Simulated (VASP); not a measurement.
# Ge2Sb2Te5 (P-3m1) in VASP: further runs

The runs below take Ge2Sb2Te5 through single point, with PBE.

Program: VASP 6.6.1. These are calculated values, not measurements. Logs are shortened: lines on timing, memory, paths and dates and some standing lists are left out, and cuts for length are marked.

### 1 The cell of the first run

The structure is trigonal, space group P-3m1 (No. 164). Conventional cell: a = 4.264 Å, b = 4.264 Å, c = 17.766 Å, α = 90.00°, β = 90.00°, γ = 120.00°. Ge (site symmetry 3m) has 6 Te at 2.84 to 3.32 Å within 3.7 Å. Sb (site symmetry 3m) has 6 Te at 3.02 to 3.19 Å within 4.0 Å. Te (site symmetry -3m) has 6 Sb at 3.19 Å and 6 Te at 4.26 Å within 4.3 Å. Within 4.0 Å of Te (site symmetry 3m) lie 3 Sb at 3.02 Å and 3 Ge at 3.32 Å. Within 3.9 Å of Te (site symmetry 3m) lie 3 Ge at 2.84 Å and 3 Te at 3.83 Å.

### 2 Single point, PBE (the distance across one plane changed)

The input, INCAR:

```
PREC     = Accurate       # precision mode
ENCUT    = 520            # plane-wave cutoff, eV
EDIFF    = 1E-6           # SCF threshold, eV
ISMEAR   = 0              # smearing method
SIGMA    = 0.15           # smearing width, eV
LREAL    = F              # projectors in reciprocal space
LASPH    = T              # aspherical terms in the spheres
NELM     = 80             # most SCF steps
ALGO     = Normal         # electronic algorithm
ISIF     = 2              # what is computed and relaxed
LWAVE    = F              # write WAVECAR
LCHARG   = F              # write CHGCAR
GGA      = PE             # functional
NBANDS   = 44             # bands
```

The input, KPOINTS:

```
Automatic mesh
0
Gamma
  11 11 3
```

The input, POSCAR:

```
Ge2Sb2Te5
1.0
   -4.2638280272      0.0000000000      0.0000000000
   -2.1319140136     -3.6925833890      0.0000000000
    0.0000000000      0.0000000000     17.7657398959
Ge Sb Te
2 2 5
Direct
    0.0000000000      0.0000000000      0.8461330749
    1.0000000000      1.0000000000      0.1707533594
    0.3333333333      0.3333333333      0.6225996374
    0.6666666667      0.6666666667      0.3942867969
    1.0000000000      1.0000000000      0.5084432172
    0.3333333333      0.3333333333      0.2959853493
    0.6666666667      0.6666666667      0.7209010850
    0.3333333333      0.3333333333      0.9257774909
    0.6666666667      0.6666666667      0.0911089434
```

Potentials or basis: VASP PAW PBE potentials, release 64 (Ge_d, Sb, Te).

The run is started by

```bash
> cat potpaw_PBE.64/Ge_d/POTCAR potpaw_PBE.64/Sb/POTCAR potpaw_PBE.64/Te/POTCAR > POTCAR
> mpirun -np 1 vasp_std > vasp.out
```

OUTCAR:

```text
PREC = Accurate
   ENCUT = 520
   EDIFF = 1E-6
   ISMEAR = 0
   LREAL = F
   LASPH = T
   NELM = 80
   ISIF = 2
   GGA = PE

 ion  position               nearest neighbor table
   1  0.000  0.000  0.846-   8 2.84   8 2.84   8 2.84
   2  0.000  0.000  0.171-   9 2.84   9 2.84   9 2.84
   3  0.333  0.333  0.623-   7 3.02   7 3.02   7 3.02   5 3.19   5 3.19   5 3.19
   4  0.667  0.667  0.394-   6 3.02   6 3.02   6 3.02   5 3.19   5 3.19   5 3.19
   5  0.000  0.000  0.508-   3 3.19   3 3.19   3 3.19   4 3.19   4 3.19   4 3.19
   6  0.333  0.333  0.296-   4 3.02   4 3.02   4 3.02
   7  0.667  0.667  0.721-   3 3.02   3 3.02   3 3.02
   8  0.333  0.333  0.926-   1 2.84   1 2.84   1 2.84
   9  0.667  0.667  0.091-   2 2.84   2 2.84   2 2.84

  LATTYP: Found a hexagonal cell.
 ALAT       =     4.2638280273
 C/A-ratio  =     4.1666173641

  Lattice vectors:

 A1 = (   2.1319140136,   3.6925833890,   0.0000000000)
 A2 = (  -4.2638280272,   0.0000000000,   0.0000000000)
 A3 = (   0.0000000000,   0.0000000000,  17.7657398959)

Analysis of symmetry for initial positions (statically):
=====================================================================
 Subroutine PRICEL returns:
 Original cell was already a primitive cell.

 Routine SETGRP: Setting up the symmetry group for a
 hexagonal supercell.

 Subroutine GETGRP returns: Found 12 space group operations
 (whereof  6 operations were pure point group operations)
 out of a pool of 24 trial point group operations.

The static configuration has the point symmetry C_3v.
 The point group associated with its full space group is D_3d.

Analysis of symmetry for dynamics (positions and initial velocities):
=====================================================================
 Subroutine PRICEL returns:
 Original cell was already a primitive cell.

 Routine SETGRP: Setting up the symmetry group for a
 hexagonal supercell.

 Subroutine GETGRP returns: Found 12 space group operations
 (whereof  6 operations were pure point group operations)
 out of a pool of 24 trial point group operations.

The dynamic configuration has the point symmetry C_3v.
 The point group associated with its full space group is D_3d.

 Subroutine INISYM returns: Found 12 space group operations
 (whereof  6 operations are pure point group operations),
 and found     1 'primitive' translations

----------------------------------------------------------------------------------------

                                     Primitive cell

  volume of cell :     279.7134

  direct lattice vectors                    reciprocal lattice vectors
    -4.263828027  0.000000000  0.000000000    -0.234531035  0.135406556  0.000000000
    -2.131914014 -3.692583389  0.000000000     0.000000000 -0.270813112  0.000000000
     0.000000000  0.000000000 17.765739896     0.000000000  0.000000000  0.056288114

  length of vectors
     4.263828027  4.263828027 17.765739896     0.270813112  0.270813112  0.056288114

  position of ions in fractional coordinates (direct lattice)
     0.000000000  0.000000000  0.846133075
     0.000000000  0.000000000  0.170753359
     0.333333333  0.333333333  0.622599637
     0.666666667  0.666666667  0.394286797
     0.000000000  0.000000000  0.508443217
     0.333333333  0.333333333  0.295985349
     0.666666667  0.666666667  0.720901085
     0.333333333  0.333333333  0.925777491
     0.666666667  0.666666667  0.091108943

  ion indices of the primitive-cell ions
   primitive index   ion index
                 1           1
                 2           2
                 3           3
                 4           4
                 5           5
                 6           6
                 7           7
                 8           8
                 9           9

----------------------------------------------------------------------------------------

 KPOINTS: Automatic mesh

Automatic generation of k-mesh.
 Grid dimensions read from file:
 generate k-points for:   11   11    3

 Generating k-lattice:

  Cartesian coordinates                     Fractional coordinates (reciprocal lattice)
    -0.021321003  0.012309687  0.000000000     0.090909091  0.000000000  0.000000000
     0.000000000 -0.024619374  0.000000000     0.000000000  0.090909091  0.000000000
     0.000000000  0.000000000  0.018762705     0.000000000  0.000000000  0.333333333

  Length of vectors
     0.024619374  0.024619374  0.018762705

  Shift w.r.t. Gamma in fractional coordinates (k-lattice)
     0.000000000  0.000000000  0.000000000

 Subroutine IBZKPT returns following result:
 ===========================================

 Found     42 irreducible k-points:

 Following reciprocal coordinates:
            Coordinates               Weight
  0.000000  0.000000  0.000000      1.000000
  0.090909  0.000000  0.000000      6.000000
  0.181818  0.000000  0.000000      6.000000
  0.272727  0.000000  0.000000      6.000000
  0.363636  0.000000  0.000000      6.000000
  0.454545  0.000000  0.000000      6.000000
[... 16 lines left out ...]
  0.272727  0.272727  0.333333      6.000000
  0.363636  0.000000  0.333333      6.000000
 [... further k-points ...]
   k-points           NKPTS =     42   k-points in BZ     NKDIM =     42   number of bands    NBANDS=     44
   number of dos      NEDOS =    301   number of ions     NIONS =      9
   total plane-waves  NPLWV = 143360
   dimension x,y,z NGX =    32 NGY =   32 NGZ =  140
   dimension x,y,z NGXF=    64 NGYF=   64 NGZF=  280
   ions per type =               2   2   5
   NGX,Y,Z   is equivalent  to a cutoff of  12.48, 12.48, 13.10 a.u.
   NGXF,Y,Z  is equivalent  to a cutoff of  24.95, 24.95, 26.20 a.u.
 SYSTEM =  unknown system
   PREC   = accura    normal or accurate (medium, high low for compatibility)
   ISTART =      0    job   : 0-new  1-cont  2-samecut
   ICHARG =      2    charge: 1-file 2-atom 10-const
   ISPIN  =      1    spin polarized calculation?
   LNONCOLLINEAR =      F non collinear calculations
   LSORBIT =      F    spin-orbit coupling
   LASPH  =      T    aspherical Exc in radial PAW
   ENCUT  =  520.0 eV  38.22 Ry    6.18 a.u.   7.93  7.93 33.03*2*pi/ulx,y,z
   NELM   =     80;   NELMIN=  2; NELMDL= -5     # of ELM steps
   EDIFF  = 0.1E-05   stopping-criterion for ELM
   LREAL  =      F    real-space projection
   EDIFFG = 0.1E-04   stopping-criterion for IOM
   NSW    =      0    number of steps for IOM
   IBRION =     -1    ionic relax: 0-MD 1-quasi-New 2-CG
   NFREE  =      0    steps in history (QN), initial steepest desc. (CG)
   ISIF   =      2    stress and relaxation
   ISYM   =      2    0-nonsym 1-usesym 2-fastsym
   POTIM  = 0.5000    time-step for ionic-motion
   TEBEG  =    0.0;   TEEND  =   0.0 temperature during run
   PSTRESS=    0.0 pullay stress
   NELECT =      68.0000    total number of electrons
   NUPDOWN=      -1.0000    fix difference up-down
   EMIN   =  10.00;   EMAX   =-10.00  energy-range for DOS
   EFERMI =   0.00;   METHOD = LEGACY
   ISMEAR =     0;   SIGMA  =   0.15  broadening in eV -4-tet -1-fermi 0-gaus
   EFERMI_NEDOS =   21; number of points for ismear=-14 and -15
   IALGO  =     38    algorithm
   IMIX   =      4    mixing-type and parameters
     AMIX     =   0.40;   BMIX     =  1.00
     AMIX_MAG =   1.60;   BMIX_MAG =  1.00
  volume/ion in A,a.u.               =      31.08       209.73
  Fermi-wavevector in a.u.,A,eV,Ry     =   1.021739  1.930807 14.203814  1.043951
  Thomas-Fermi vector in A             =   2.155380
   LORBIT       =      0    0 simple, 1 ext, 2 COOP (PROOUT), +10 PAW based schemes
   GGA     = PE    functional components
   LHFCALC =     F    Hartree Fock is set to
   AEXX    =    0.0000 exact exchange contribution
   IVDW    =     0    specifies the selected vdW correction
   LEPSILON=     F    determine dielectric tensor
   LRPA    =     F    only Hartree local field effects (RPA)
 non-spin polarized calculation
 Gauss-broadening in eV      SIGMA  =   0.15
  energy-cutoff  :      520.00
  volume of cell :      279.71
 maximum number of plane-waves:      7576
   NGX = 15   NGY = 15   NGZ = 67

 number of electron      68.0000023 magnetization

 Free energy of the ion-electron system (eV)
  ---------------------------------------------------
  ext. energy  EPLUGINS =         0.00000000
  ---------------------------------------------------
  free energy    TOTEN  =       -33.84898756 eV

  energy without entropy =      -33.83868736  energy(sigma->0) =      -33.84383746

 E-fermi :   6.1294     XC(G=0):  -9.2975

 val. band max:        6.1144850575   @ k =   0.0909   0.0000   0.3333
 cond. band min:       6.2031851243   @ k =   0.3636   0.3636   0.3333
 fundamental gap:      0.0887000668
 Fermi energy:         6.1294256939

 k-point     1 :       0.0000    0.0000    0.0000
  band No.  band energies     occupation
      1     -18.7776      2.00000
      2     -18.7776      2.00000
      3     -18.7776      2.00000
      4     -18.7776      2.00000
      5     -18.7666      2.00000
      6     -18.7666      2.00000
[... 36 lines left out ...]
     43       7.8970      0.00000
     44       8.1755      0.00000

 k-point     2 :       0.0909    0.0000    0.0000
  band No.  band energies     occupation
      1     -18.7778      2.00000
      2     -18.7778      2.00000
      3     -18.7774      2.00000
      4     -18.7774      2.00000
      5     -18.7667      2.00000
      6     -18.7667      2.00000
[... 36 lines left out ...]
     43       8.2149      0.00000
     44       8.4313      0.00000

 k-point     3 :       0.1818    0.0000    0.0000
  band No.  band energies     occupation
      1     -18.7782      2.00000
      2     -18.7782      2.00000
      3     -18.7769      2.00000
      4     -18.7769      2.00000
      5     -18.7670      2.00000
      6     -18.7670      2.00000
[... 36 lines left out ...]
     43       8.5447      0.00000
     44       8.8784      0.00000

 k-point     4 :       0.2727    0.0000    0.0000
  band No.  band energies     occupation
      1     -18.7787      2.00000
      2     -18.7787      2.00000
      3     -18.7763      2.00000
      4     -18.7763      2.00000
      5     -18.7673      2.00000
      6     -18.7673      2.00000
[... 882 lines left out ...]
     43       8.9752      0.00000
     44       9.2537      0.00000

 k-point    23 :       0.2727    0.2727    0.3333
  band No.  band energies     occupation
      1     -18.7787      2.00000
      2     -18.7787      2.00000
      3     -18.7763      2.00000
      4     -18.7763      2.00000
      5     -18.7673      2.00000
      6     -18.7673      2.00000
[... 36 lines left out ...]
     43       8.8277      0.00000
     44       9.2631      0.00000

 k-point    24 :       0.3636    0.0000    0.3333
  band No.  band energies     occupation
      1     -18.7792      2.00000
      2     -18.7792      2.00000
      3     -18.7757      2.00000
      4     -18.7757      2.00000
      5     -18.7676      2.00000
      6     -18.7676      2.00000
[... 36 lines left out ...]
     43       9.0914      0.00000
     44       9.2186      0.00000

 [... further k-points ...]

------------------------ aborting loop because EDIFF is reached ----------------------------------------

  FORCE on cell =-STRESS in cart. coord.  units (eV):
  Direction    XX          YY          ZZ          XY          YZ          ZX
  --------------------------------------------------------------------------------------
  -------------------------------------------------------------------------------------
  Total        0.3222936      0.3222936      0.1806155      0.0000000      0.0000000      0.0000000
  in kB        1.8460733      1.8460733      1.0345520      0.0000000      0.0000000      0.0000000
  external PRESSURE =       1.5755662 kB  Pullay stress =       0.0000000 kB

 VOLUME and BASIS-vectors are now :
 -----------------------------------------------------------------------------
  energy-cutoff  :      520.00
  volume of cell :      279.71
      direct lattice vectors                 reciprocal lattice vectors
    -4.263828027  0.000000000  0.000000000    -0.234531035  0.135406556  0.000000000
    -2.131914014 -3.692583389  0.000000000     0.000000000 -0.270813112  0.000000000
     0.000000000  0.000000000 17.765739896     0.000000000  0.000000000  0.056288114

 POSITION                                       TOTAL-FORCE (eV/Angst)
 -----------------------------------------------------------------------------------
      0.00000      0.00000     15.03218        -0.000000     -0.000000     -0.035706
      0.00000      0.00000      3.03356        -0.000000      0.000000      0.035706
     -2.13191     -1.23086     11.06094        -0.000000     -0.000000     -0.024408
     -4.26383     -2.46172      7.00480         0.000000     -0.000000      0.024408
      0.00000      0.00000      9.03287         0.000000     -0.000000     -0.000000
     -2.13191     -1.23086      5.25840        -0.000000     -0.000000     -0.018316
     -4.26383     -2.46172     12.80734         0.000000      0.000000      0.018316
     -2.13191     -1.23086     16.44712         0.000000      0.000000     -0.027740
     -4.26383     -2.46172      1.61862        -0.000000     -0.000000      0.027740
 -----------------------------------------------------------------------------------
    total drift:                                0.000000      0.000000      0.000227

  FREE ENERGIE OF THE ION-ELECTRON SYSTEM (eV)
  ---------------------------------------------------
  free  energy   TOTEN  =       -33.8489875613 eV

  energy  without entropy=      -33.8386873629  energy(sigma->0) =      -33.84383746
```

Run time: 14 min. Hardware: 1 thread of Intel Xeon 8481C, shared host; peak memory 0.69 GiB.

What came out:

| Quantity | Value |
| --- | --- |
| Free energy | -33.8490 eV |
| Pressure | 0.2 GPa |
| Largest force | 0.036 eV/Å |
| Band gap on the k mesh | 0.09 eV (least direct gap 0.13 eV) |

Forces on the atoms (eV/Å):
```
Ge   0.000  0.000 -0.036
Ge   0.000  0.000  0.036
Sb   0.000  0.000 -0.024
Sb   0.000  0.000  0.024
Te   0.000  0.000  0.000
Te   0.000  0.000 -0.018
Te   0.000  0.000  0.018
Te   0.000  0.000 -0.028
Te   0.000  0.000  0.028
```

Stress tensor (GPa, compression positive):
```
0.18 0.00 0.00
0.00 0.18 0.00
0.00 0.00 0.10
```

Caveat: the cell differs from its parent crystal (the distance across one plane changed); spin-orbit coupling is left out, which moves the levels of the heavy elements; this functional lacks dispersion, which binds layers or chains, so the pressure and a relaxed spacing across them are unreliable. A k mesh can miss the band edges.

(Part 1 of 2 ends here.)
